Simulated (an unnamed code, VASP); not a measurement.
InSe in VASP and in the unnamed code

```xyz
4
Lattice="2.0000 1.1547 8.5662 -2.0000 1.1547 8.5662 0.0000 -2.3094 8.5662" Properties=species:S:1:pos:R:3 pbc="T T T"
In    0.0000    0.0000    0.0000
In    0.0000    0.0000    2.8834
Se    0.0000    0.0000   15.8174
Se    0.0000    0.0000   21.3298
```

Change from the starting cell: zz strain of +3 %.

Alike in both runs: task single point; functional PBE; k mesh 7 × 7 × 7; occupations fermi-dirac, width 0.01 eV; no spin polarisation.

|  | VASP | unnamed code |
| --- | --- | --- |
| version | VASP 6.6.1 | unnamed code |
| potentials or method | VASP PAW PBE potentials, release 64 (In_d, Se), cutoff 520 eV | all-electron LAPW, scalar-relativistic |

|  | VASP | unnamed code | unnamed code less VASP |
| --- | --- | --- | --- |
| gap on the k mesh at the Fermi level (eV) | 0.77 | 0.78 | +0.012 |
| pressure (GPa) | 1.4 | 1.4 | -0.02 |
| traceless stress, the component that is largest in VASP (GPa) | -1.60 | -1.60 | +0.001 |
| rms of the force components (eV/Å) | 0.138 | 0.133 | -0.0045 |

Atom by atom the forces differ by 0.008 eV/Å (rms over components). The unnamed code ran all-electron here, and VASP with PAW potentials.

How long it took:

- unnamed code: 164 s of wall time on 1 thread of an Arm Neoverse V1, started by `dft run input.yaml --threads 1 --pin off --max-ram 4096MiB --backend cpu --events-out ev --progress --plain --runs-dir out`.

Each time is that of a single run on a shared host, so it is rough. A run may also have computed things that aren't shown. The unnamed code was a development build. These times show the scale of the cost.
